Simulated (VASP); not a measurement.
# BaO (Fm-3m) in VASP: further runs

The runs below take BaO through single point, with LDA, r2SCAN, PBEsol+D3(BJ).

Program: VASP 6.6.1. These are calculated values, not measurements. Logs are shortened: lines on timing, memory, paths and dates and some standing lists are left out, and cuts for length are marked.

## (1) The cell of the first run

Symmetry: Fm-3m, No. 225, cubic system. Conventional cell: a = 5.500 Å, b = 5.500 Å, c = 5.500 Å, α = 90.00°, β = 90.00°, γ = 90.00°. Ba (site symmetry m-3m) has 6 O at 2.75 Å within 3.6 Å. Within 3.6 Å of O (site symmetry m-3m) lie 6 Ba at 2.75 Å.

## (2) Single point, LDA

The input, INCAR:

```
PREC     = Accurate       # precision mode
ENCUT    = 1340           # plane-wave cutoff, eV
EDIFF    = 1E-6           # SCF threshold, eV
ISMEAR   = -1             # smearing method
SIGMA    = 0.05           # smearing width, eV
LREAL    = False          # projectors in reciprocal space
LASPH    = True           # aspherical terms in the spheres
NELM     = 120            # most SCF steps
ALGO     = Normal         # electronic algorithm
ISIF     = 2              # what is computed and relaxed
LWAVE    = False          # write WAVECAR
LCHARG   = True           # write CHGCAR
GGA      = CA             # functional
LELF     = True           # ELF
LVHAR    = True         
NBANDS   = 15             # bands
GGA_COMPAT= False
```

The input, KPOINTS:

```
regular mesh
0
Gamma
  8 8 8
```

The input, POSCAR:

```
BaO
1.0
    0.0000000000      2.7500000000      2.7500000000
    2.7500000000      0.0000000000      2.7500000000
    2.7500000000      2.7500000000      0.0000000000
Ba O
1 1
Direct
    0.0000000000      0.0000000000      0.0000000000
    0.5000000000      0.5000000000      0.5000000000
```

Potentials or basis: VASP PAW LDA potentials, release 64 (Ba_sv, O_h).

On the command line:

```console
> cat potpaw_LDA.64/Ba_sv/POTCAR potpaw_LDA.64/O_h/POTCAR > POTCAR
> mpirun -np 1 vasp_std > vasp.out
```

OUTCAR:

```text
PREC = Accurate
   ENCUT = 1340
   EDIFF = 1E-6
   ISMEAR = -1
   LREAL = False
   LASPH = True
   NELM = 120
   ISIF = 2
   GGA = CA

 ion  position               nearest neighbor table
   1  0.000  0.000  0.000-   2 2.75   2 2.75   2 2.75   2 2.75   2 2.75   2 2.75
   2  0.500  0.500  0.500-   1 2.75   1 2.75   1 2.75   1 2.75   1 2.75   1 2.75

  LATTYP: Found a face centered cubic cell.
 ALAT       =     5.5000000000

  Lattice vectors:

 A1 = (   0.0000000000,   2.7500000000,   2.7500000000)
 A2 = (   2.7500000000,   0.0000000000,   2.7500000000)
 A3 = (   2.7500000000,   2.7500000000,   0.0000000000)

Analysis of symmetry for initial positions (statically):
=====================================================================
 Subroutine PRICEL returns:
 Original cell was already a primitive cell.

 Routine SETGRP: Setting up the symmetry group for a
 face centered cubic supercell.

 Subroutine GETGRP returns: Found 48 space group operations
 (whereof 48 operations were pure point group operations)
 out of a pool of 48 trial point group operations.

The static configuration has the point symmetry O_h .

Analysis of symmetry for dynamics (positions and initial velocities):
=====================================================================
 Subroutine PRICEL returns:
 Original cell was already a primitive cell.

 Routine SETGRP: Setting up the symmetry group for a
 face centered cubic supercell.

 Subroutine GETGRP returns: Found 48 space group operations
 (whereof 48 operations were pure point group operations)
 out of a pool of 48 trial point group operations.

The dynamic configuration has the point symmetry O_h .

 Subroutine INISYM returns: Found 48 space group operations
 (whereof 48 operations are pure point group operations),
 and found     1 'primitive' translations

----------------------------------------------------------------------------------------

                                     Primitive cell

  volume of cell :      41.5938

  direct lattice vectors                    reciprocal lattice vectors
     0.000000000  2.750000000  2.750000000    -0.181818182  0.181818182  0.181818182
     2.750000000  0.000000000  2.750000000     0.181818182 -0.181818182  0.181818182
     2.750000000  2.750000000  0.000000000     0.181818182  0.181818182 -0.181818182

  length of vectors
     3.889087297  3.889087297  3.889087297     0.314918329  0.314918329  0.314918329

  position of ions in fractional coordinates (direct lattice)
[... 88 lines left out ...]
   TEBEG  =    0.0;   TEEND  =   0.0 temperature during run
   PSTRESS=    0.0 pullay stress
   NELECT =      16.0000    total number of electrons
   NUPDOWN=      -1.0000    fix difference up-down
   EMIN   =  10.00;   EMAX   =-10.00  energy-range for DOS
   EFERMI =   0.00;   METHOD = LEGACY
   ISMEAR =    -1;   SIGMA  =   0.05  broadening in eV -4-tet -1-fermi 0-gaus
   EFERMI_NEDOS =   21; number of points for ismear=-14 and -15
   IALGO  =     38    algorithm
   IMIX   =      4    mixing-type and parameters
     AMIX     =   0.40;   BMIX     =  1.00
     AMIX_MAG =   1.60;   BMIX_MAG =  1.00
  volume/ion in A,a.u.               =      20.80       140.34
  Fermi-wavevector in a.u.,A,eV,Ry     =   1.190617  2.249940 19.287200  1.417569
  Thomas-Fermi vector in A             =   2.326698
   LORBIT       =      0    0 simple, 1 ext, 2 COOP (PROOUT), +10 PAW based schemes
   GGA     = CA    functional components
   LHFCALC =     F    Hartree Fock is set to
   AEXX    =    0.0000 exact exchange contribution
   IVDW    =     0    specifies the selected vdW correction
   LEPSILON=     F    determine dielectric tensor
   LRPA    =     F    only Hartree local field effects (RPA)
 non-spin polarized calculation
  energy-cutoff  :     1340.00
  volume of cell :       41.59
 maximum number of plane-waves:      4656
 NGX is ok and might be reduce to    48
   NGX = 23   NGY = 23   NGZ = 23

 number of electron      16.0000000 magnetization

 Free energy of the ion-electron system (eV)
  ---------------------------------------------------
  ext. energy  EPLUGINS =         0.00000000
  ---------------------------------------------------
  free energy    TOTEN  =       -13.11678220 eV

  energy without entropy =      -13.11678220  energy(sigma->0) =      -13.11678220

 E-fermi :   2.7701     XC(G=0): -10.1683

 val. band max:        1.8743637957   @ k =   0.5000   0.5000   0.0000
 cond. band min:       3.6224802680   @ k =   0.5000   0.5000   0.0000
 fundamental gap:      1.7481164723
 Fermi energy:         2.7700650756

 k-point     1 :       0.0000    0.0000    0.0000
  band No.  band energies     occupation
      1     -23.8804      2.00000
      2     -12.8823      2.00000
      3      -8.3496      2.00000
      4      -8.3496      2.00000
      5      -8.3496      2.00000
      6       1.4529      2.00000
      7       1.4529      2.00000
      8       1.4529      2.00000
      9       5.2886      0.00000
     10       6.4616      0.00000
     11       6.4616      0.00000
     12       6.4616      0.00000
     13       8.8307      0.00000
     14       8.8307      0.00000
[... 401 lines left out ...]
      2     -13.5378      2.00000
      3      -9.0435      2.00000
      4      -9.0227      2.00000
      5      -8.4525      2.00000
      6       0.1967      2.00000
      7       0.8623      2.00000
      8       0.9305      2.00000
      9       6.6235      0.00000
     10       7.2402      0.00000
     11       9.7891      0.00000
     12       9.8142      0.00000
     13      12.1030      0.00000
     14      13.6778      0.00000
     15      13.9892      0.00000

 [... further k-points ...]

------------------------ aborting loop because EDIFF is reached ----------------------------------------

  FORCE on cell =-STRESS in cart. coord.  units (eV):
  Direction    XX          YY          ZZ          XY          YZ          ZX
  --------------------------------------------------------------------------------------
  -------------------------------------------------------------------------------------
  Total       -0.2532383     -0.2532383     -0.2532383      0.0000000      0.0000000      0.0000000
  in kB       -9.7546546     -9.7546546     -9.7546546      0.0000000      0.0000000      0.0000000
  external PRESSURE =      -9.7546546 kB  Pullay stress =       0.0000000 kB

 VOLUME and BASIS-vectors are now :
 -----------------------------------------------------------------------------
  energy-cutoff  :     1340.00
  volume of cell :       41.59
      direct lattice vectors                 reciprocal lattice vectors
     0.000000000  2.750000000  2.750000000    -0.181818182  0.181818182  0.181818182
     2.750000000  0.000000000  2.750000000     0.181818182 -0.181818182  0.181818182
     2.750000000  2.750000000  0.000000000     0.181818182  0.181818182 -0.181818182

 POSITION                                       TOTAL-FORCE (eV/Angst)
 -----------------------------------------------------------------------------------
      0.00000      0.00000      0.00000        -0.000000     -0.000000      0.000000
      2.75000      2.75000      2.75000         0.000000      0.000000     -0.000000
 -----------------------------------------------------------------------------------
    total drift:                               -0.000000     -0.000000     -0.000000

  FREE ENERGIE OF THE ION-ELECTRON SYSTEM (eV)
  ---------------------------------------------------
  free  energy   TOTEN  =       -13.1167821987 eV

  energy  without entropy=      -13.1167821979  energy(sigma->0) =      -13.11678220
```

OSZICAR:

```text
N       E                     dE             d eps       ncg     rms          rms(c)
DAV:   1     0.139700891768E+03    0.13970E+03   -0.13492E+04   870   0.210E+03
DAV:   2    -0.273391241763E+01   -0.14243E+03   -0.12470E+03  1214   0.281E+02
DAV:   3    -0.153969202724E+02   -0.12663E+02   -0.12424E+02  1136   0.820E+01
DAV:   4    -0.156777771992E+02   -0.28086E+00   -0.28080E+00  1038   0.128E+01
DAV:   5    -0.156834315310E+02   -0.56543E-02   -0.56542E-02  1108   0.176E+00    0.963E+00
DAV:   6    -0.134483777721E+02    0.22351E+01   -0.82276E+00  1066   0.215E+01    0.645E+00
DAV:   7    -0.131795052426E+02    0.26887E+00   -0.76991E-01  1024   0.706E+00    0.243E+00
DAV:   8    -0.131209149431E+02    0.58590E-01   -0.13527E-01  1080   0.367E+00    0.506E-01
DAV:   9    -0.131167140769E+02    0.42009E-02   -0.95736E-03  1103   0.888E-01    0.204E-01
DAV:  10    -0.131167951259E+02   -0.81049E-04   -0.13129E-03   961   0.359E-01    0.523E-02
DAV:  11    -0.131167902690E+02    0.48569E-05   -0.13640E-04  1038   0.115E-01    0.219E-02
DAV:  12    -0.131167822735E+02    0.79955E-05   -0.80951E-06  1066   0.308E-02    0.383E-03
DAV:  13    -0.131167821987E+02    0.74734E-07   -0.74895E-07   748   0.687E-03
   1 F= -.13116782E+02 E0= -.13116782E+02  d E =-.857046E-09
```

stdout:

```text
POSCAR found type information on POSCAR BaO
 POSCAR found :  2 types and       2 ions
 scaLAPACK will be used
 LDA part: xc-table for (Slater(with rela. corr.)+CA(PZ))
 , standard interpolation
 POSCAR, INCAR and KPOINTS ok, starting setup
 FFT: planning ... GRIDC
 FFT: planning ... GRID_SOFT
 FFT: planning ... GRID
 WAVECAR not read
 entering main loop
```

Run time: 97 s. Hardware: 1 thread of AMD EPYC 7R43 (Zen 3), shared host; peak memory 0.27 GiB.

What came out:

- Free energy: -13.1168 eV
- Pressure: -1.0 GPa
- Band gap on the k mesh: 1.75 eV

Caveat: spin-orbit coupling is left out, which moves the levels of the heavy elements. A k mesh can miss the band edges.

## (3) Single point, r2SCAN

This run uses another cell than the first one, of 19.97 Å³/atom.

The input, POSCAR:

```
BaO
1.0
    0.0000000000      2.7128332818      2.7128332818
    2.7128332818      0.0000000000      2.7128332818
    2.7128332818      2.7128332818      0.0000000000
Ba O
1 1
Direct
    0.0000000000      0.0000000000      0.0000000000
    0.5000000000      0.5000000000      0.5000000000
```

The input, INCAR.step1:

```
SYSTEM = BaO
PREC = Accurate
ENCUT = 1480
ISMEAR = -1
SIGMA = 0.05
LREAL = .FALSE.
LASPH = .TRUE.
NELM = 120
NBANDS = 15
GGA = PE
ALGO = Normal
EDIFF = 1E-5
LWAVE = .TRUE.
LCHARG = .FALSE.
GGA_COMPAT = .FALSE.
```

The input, INCAR.step2:

```
SYSTEM = BaO
PREC = Accurate
ENCUT = 1480
EDIFF = 1E-6
ISMEAR = -1
SIGMA = 0.05
LREAL = .FALSE.
LASPH = .TRUE.
NELM = 120
ALGO = Normal
ISIF = 2
LWAVE = .FALSE.
LCHARG = .FALSE.
METAGGA = R2SCAN
LMIXTAU = .TRUE.
NBANDS = 15
ISTART = 1
GGA_COMPAT = .FALSE.
```

The input, KPOINTS:

```
regular mesh
0
G
  8 8 8
  0 0 0
```

Potentials or basis: VASP PAW PBE potentials, release 64 (Ba_sv, O_h).

On the command line:

```console
> cat potpaw_PBE.64/Ba_sv/POTCAR potpaw_PBE.64/O_h/POTCAR > POTCAR
> cp INCAR.step1 INCAR
> mpirun -np 1 vasp_std > vasp.out
> cp INCAR.step2 INCAR
> mpirun -np 1 vasp_std > vasp.out
```

Wall time 5.5 min (1 thread of Intel Xeon Platinum 8259CL at 2.50GHz (Skylake/Cascade Lake), shared host); peak memory 0.43 GiB.

It converged, with:

```yaml
Free_energy: -37.7563 eV
Pressure: 7.8 GPa
Band_gap_on_the_k_mesh: 2.07 eV
```

Levels at points of the mesh, in eV from the valence-band top:
```
           k point  band 5  band 6  band 7  band 8  band 9  band 10  band 11  band 12
(0.00, 0.00, 0.00)  -10.66   -0.56   -0.56   -0.56    4.41     5.07     5.07     5.07
(0.50, 0.00, 0.00)  -10.79   -2.24   -1.82   -1.82    5.36     7.83     7.83     9.05
(0.50, 0.50, 0.00)  -11.36   -0.28   -0.28    0.00    2.07     6.82     9.82    10.38
```

Caveat: the cell stands under pressure; the PAW data sets were made with another functional, which shifts forces and pressure a little; spin-orbit coupling is left out, which moves the levels of the heavy elements. A k mesh can miss the band edges.

## (4) Single point, PBEsol+D3(BJ)

This run uses another cell than the first one, of 20.13 Å³/atom.

The input, INCAR:

```
SYSTEM = BaO
  PREC = Accurate
  ENCUT = 1340
  EDIFF = 1E-6
  ISMEAR = -1
  SIGMA = 0.05
  LREAL = .FALSE.
  LASPH = .TRUE.
  NELM = 120
  ALGO = Normal
  ISIF = 2
  LWAVE = .FALSE.
  LCHARG = .FALSE.
  GGA = PS
  IVDW = 12
  NBANDS = 15
  GGA_COMPAT = .FALSE.
```

KPOINTS is that of step 3.

The input, POSCAR:

```
BaO
1.0
    0.0000000000      2.7203218436      2.7203218436
    2.7203218436      0.0000000000      2.7203218436
    2.7203218436      2.7203218436      0.0000000000
Ba O
1 1
Direct
    0.0000000000      0.0000000000      0.0000000000
    0.5000000000      0.5000000000      0.5000000000
```

On the command line:

```console
> cat potpaw_PBE.64/Ba_sv/POTCAR potpaw_PBE.64/O_h/POTCAR > POTCAR
> mpirun -np 1 vasp_std > vasp.out
```

Wall time 46 s (1 thread of AMD EPYC 7R13 (Zen 3), shared host); peak memory 0.34 GiB.

Results (log left out):

```yaml
Free_energy: -12.9222 eV
Pressure: 2.1 GPa
Band_gap_on_the_k_mesh: 1.66 eV
Dispersion_energy_per_atom: -0.272 eV
```

Levels at points of the mesh, in eV from the valence-band top:
```tsv
k point	band 6	band 7	band 8	band 9	band 10	band 11
(0.00, 0.00, 0.00)	-0.51	-0.51	-0.51	3.59	4.58	4.58
(0.50, 0.00, 0.00)	-2.29	-1.77	-1.77	4.90	7.29	7.29
(0.50, 0.50, 0.00)	-0.25	-0.25	0.00	1.66	6.13	9.13
```

Caveat: the PAW data sets were made with another functional, which shifts forces and pressure a little; spin-orbit coupling is left out, which moves the levels of the heavy elements. As with any semilocal functional, this PBEsol gap is likely too small.

## (5) Summary

```tsv
level	potentials or basis	cell	cutoff (eV)	gap on the mesh (eV)	pressure (GPa)
LDA	VASP PAW LDA potentials, release 64 (Ba_sv, O_h)	a = 3.889 Å, angles 60.0°, 2 atoms	1340	1.75	-1.0
r2SCAN	VASP PAW PBE potentials, release 64 (Ba_sv, O_h)	a = 3.837 Å, angles 60.0°, 2 atoms	1480	2.07	7.8
PBEsol+D3(BJ)	VASP PAW PBE potentials, release 64 (Ba_sv, O_h)	a = 3.847 Å, angles 60.0°, 2 atoms	1340	1.66	2.1
```

Alike in all rows: task single point; no spin polarisation; k mesh 8 × 8 × 8; smearing fermi-dirac 0.05 eV.

Caveats: spin-orbit coupling is left out, which moves the levels of the heavy elements; the PAW data sets were made with another functional, which shifts forces and pressure a little (at least some runs); the cell stands under pressure (at least some runs).

Absolute energies hang on the potentials; compare differences alone.
